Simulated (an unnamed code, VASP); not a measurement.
La2In8Rh in VASP and in the unnamed code

```
CELL_PARAMETERS angstrom
4.69800 0.00000 0.00000
0.00000 4.69800 0.00000
0.00000 0.00000 12.34400
ATOMIC_POSITIONS crystal
La 0.00000 0.00000 0.30651
La 0.00000 0.00000 0.69349
In 0.50000 0.00000 0.50000
In 0.00000 0.50000 0.50000
In 0.50000 0.00000 0.11949
In 0.00000 0.50000 0.11949
In 0.50000 0.00000 0.88051
In 0.00000 0.50000 0.88051
In 0.50000 0.50000 0.30792
In 0.50000 0.50000 0.69208
Rh 0.00000 0.00000 0.00000
```

Alike in both runs: task electric field gradients; functional r2SCAN; k mesh 7 × 7 × 3; occupations fermi-dirac, width 0.05 eV; no spin polarisation.

```csv
,VASP,unnamed code
version,VASP 6.6.1,unnamed code
potentials or method,"VASP PAW PBE potentials, release 64 (La, In_d, Rh_pv)","plane-wave PAW, scalar-relativistic"
plane-wave cutoff (eV),520,500
valence electrons in the cell,141,143
```

|  | VASP | unnamed code | unnamed code less VASP |
| --- | --- | --- | --- |
| pressure (GPa) | 1.2 | 1.1 | -0.07 |
| rms of the force components (eV/Å) | 0.054 | 0.060 | +0.0062 |
| size of Vzz on the site where it differs most (V/Å²) | 204.9 | 212.8 | +7.92 |

VASP's potentials were made for PBE, not for r2SCAN. Atom by atom the forces differ by 0.007 eV/Å (rms over components). With one functional, cell and mesh, what is left measures potentials, basis and numerics. VASP's potentials hold 141 valence electrons a cell and the unnamed code's 143, so a difference there can come from the potentials and not from the codes.

Spin-orbit coupling is off throughout.

Cost of the runs:

- unnamed code: 91 s of wall time on 1 thread of an Arm Neoverse V2, started by `dft run input.yaml --threads 1 --pin off --max-ram 3072MiB --backend cpu --events-out ev --progress --plain --runs-dir out`.

Each time is that of a single run on a host shared with other jobs, which can slow it. A run may also have computed things that aren't shown. The unnamed code was a development build.
